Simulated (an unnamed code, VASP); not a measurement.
Zn5Se2S3 in VASP and in the unnamed code

File INCAR:

```
SYSTEM = Zn5Se2S3
PREC = Accurate
ENCUT = 600
EDIFF = 1E-6
ISMEAR = 0
SIGMA = 0.1
LREAL = .FALSE.
LASPH = .TRUE.
NELM = 80
ALGO = Normal
ISIF = 3
LWAVE = .FALSE.
LCHARG = .FALSE.
GGA = PE
IBRION = 2
NSW = 80
EDIFFG = -0.025
KPAR = 4
```

File KPOINTS:

```
Automatic mesh
0
G
  4 4 4
  0 0 0
```

The input POSCAR:

```
Zn5Se2S3
1.0
    0.0072499026     -3.8945783739      0.0667979054
    3.8764276235     -0.0072499026     -0.0310808389
   -2.0516156669      1.7149852672     13.6964849359
Zn Se S
5 2 3
Direct
    0.0461165524     -0.0342497934      0.0047110456
    0.5711915393      0.5939218582      0.2123006527
    0.1946388605      0.2039764755      0.3988066382
    0.8046337072      0.8377701083      0.5978607626
    0.3961833107      0.3531665420      0.7901452608
    0.5406987263      0.0549819069      0.1031495854
    0.9240051743      0.4471761946      0.8942689915
    0.1279863665      0.6641884383      0.3023729627
    0.7710740703      0.2314187813      0.4977357140
    0.3734716926      0.8976494884      0.6986483866
```

Input for the unnamed code:

```yaml
crystal:
  lattice:
    - [0.0072499026, -3.8945783739, 0.0667979054]
    - [3.8764276235, -0.0072499026, -0.0310808389]
    - [-2.0516156669, 1.7149852672, 13.6964849359]
  atoms:
    - { symbol: Zn, position: [0.0461165524, -0.0342497934, 0.0047110456] }
    - { symbol: Zn, position: [0.5711915393, 0.5939218582, 0.2123006527] }
    - { symbol: Zn, position: [0.1946388605, 0.2039764755, 0.3988066382] }
    - { symbol: Zn, position: [0.8046337072, 0.8377701083, 0.5978607626] }
    - { symbol: Zn, position: [0.3961833107, 0.353166542, 0.7901452608] }
    - { symbol: Se, position: [0.5406987263, 0.0549819069, 0.1031495854] }
    - { symbol: Se, position: [0.9240051743, 0.4471761946, 0.8942689915] }
    - { symbol: S, position: [0.1279863665, 0.6641884383, 0.3023729627] }
    - { symbol: S, position: [0.7710740703, 0.2314187813, 0.497735714] }
    - { symbol: S, position: [0.3734716926, 0.8976494884, 0.6986483866] }
basis:
  ecutwfc: 420
kpoints:
  mp_grid: { grid: [4, 4, 4] }
hamiltonian:
  xc: pbe
scf:
  occupations: { method: gaussian, width: 0.1 }
  lower_state_search: "off"
output:
  forces: true
  stress: true
  eigenvalues: true
relax:
  adjacent_minimum: "off"
  f_tol: 0.025
  max_steps: 60
  cell: { stress_tol: 0.25 }
```

Change from the starting cell: cell x1, atoms moved at random (sigma 0.1 Å) and cell strained at random (1.5 %), then relaxed without symmetry.

Alike in both runs: task relaxation of cell and atoms; functional PBE; k mesh 4 × 4 × 4; occupations gaussian, width 0.1 eV; no spin polarisation.

|  | VASP | unnamed code |
| --- | --- | --- |
| version | VASP 6.6.1 | unnamed code |
| potentials or method | VASP PAW PBE potentials, release 64 (Zn, Se, S) | scalar-relativistic, plane waves, PAW |
| plane-wave cutoff (eV) | 600 | 420 |
| valence electrons in the cell | 90 | 110 |

|  | VASP | unnamed code | unnamed code less VASP |
| --- | --- | --- | --- |
| gap on the k mesh at the Fermi level, each at its own relaxed structure (eV) | 1.53 | 1.54 | +0.010 |
| relaxed volume (Å³/atom) | 21.54 | 21.50 | -0.040 |
| relaxed length of the cell vector where the two differ most in proportion (Å) | 3.948 | 3.945 | -0.0034 |

VASP's potentials hold 90 valence electrons a cell and the unnamed code's 110, so a difference there can come from the potentials and not from the codes.

Cost of the runs:

- unnamed code: 89 s of wall time on 4 threads of an Arm Neoverse V1, started by `dft run input.yaml --threads 4 --pin off --max-ram 8192MiB --backend cpu --events-out ev --progress --plain --runs-dir out`.

Each time is that of a single run on a shared host, so it is rough. The unnamed code's time covers its whole relaxation, of 5 steps. The unnamed code was a development build. These times show the scale of the cost.
